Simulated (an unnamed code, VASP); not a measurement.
# MnS: VASP beside the unnamed code

File INCAR:

```
SYSTEM = MnS
PREC     = Accurate       ! precision mode
ENCUT    = 520            ! plane-wave cutoff, eV
EDIFF    = 1E-6           ! SCF threshold, eV
ISMEAR   = 0              ! smearing method
SIGMA    = 0.026000000000000002 ! smearing width, eV
LREAL    = .False.        ! projectors in reciprocal space
LASPH    = .True.         ! aspherical terms in the spheres
NELM     = 150            ! most SCF steps
ALGO     = Normal         ! electronic algorithm
ISIF     = 2              ! what is computed and relaxed
LWAVE    = .False.        ! write WAVECAR
LCHARG   = .False.        ! write CHGCAR
ISPIN    = 2              ! spin polarisation
MAGMOM   = 4 0            ! initial moments
LORBIT   = 11             ! projections on sites
LMAXMIX  = 4              ! l up to which the mixer works
GGA      = PE             ! functional
NBANDS   = 20             ! bands
```

The input KPOINTS:

```
Automatic mesh
0
Gamma
  9 9 9
  0 0 0
```

POSCAR

```
MnS
1.0
    0.0000000000      2.6045000000      2.6045000000
    2.6045000000      0.0000000000      2.6045000000
    2.6045000000      2.6045000000      0.0000000000
Mn S
1 1
Direct
    0.0000000000      0.0000000000      0.0000000000
    0.5000000000      0.5000000000      0.5000000000
```

The input input.yaml:

```yaml
crystal:
  lattice:
    - [0.0, 2.6045, 2.6045]
    - [2.6045, 0.0, 2.6045]
    - [2.6045, 2.6045, 0.0]
  atoms:
    - { symbol: Mn, position: [0.0, 0.0, 0.0], spin: 4.0 }
    - { symbol: S, position: [0.5, 0.5, 0.5] }
hamiltonian:
  xc: pbe
  pseudopotentials: { kind: paw }
magnetization:
  spin_polarized: true
kpoints:
  mp_grid: { grid: [9, 9, 9] }
scf:
  occupations: { method: gaussian, width: 0.026 }
output:
  forces: true
  stress: true
  eigenvalues: true
```

Alike in both runs: task single point; functional PBE; k mesh 9 × 9 × 9; occupations gaussian, width 0.026 eV; collinear spin.

```csv
,VASP,unnamed code
version,VASP 6.6.1,unnamed code
potentials or method,"VASP PAW PBE potentials, release 64 (Mn_pv, S)",unnamed-code PAW
plane-wave cutoff (eV),520,420
valence electrons in the cell,19,21
```

```csv
,VASP,unnamed code,unnamed code less VASP
gap on the k mesh at the Fermi level (eV),none,none,-
pressure (GPa),-2.9,-2.8,+0.02
net moment per atom (μB),2.36,2.36,0.000
size of the moment on the site where the two differ most (μB),4.26,4.21,-0.047
```

Site moments also hang on the region over which each program counts them. A gap of «none» marks a metal or a gap that the smearing closes. VASP's potentials hold 19 valence electrons a cell and the unnamed code's 21, so a difference there can come from the potentials and not from the codes.

How long it took:

- unnamed code: 1.6 s of wall time on 2 threads of an Arm Neoverse V2, started by `dft run input.yaml --threads 2 --pin off --max-ram 5632MiB --backend cpu --events-out ev --progress --plain --runs-dir out`.

Each run was timed once on a shared host, so it is rough. A time includes anything else that the run computed. The unnamed code was a development build. These times show the scale of the cost.
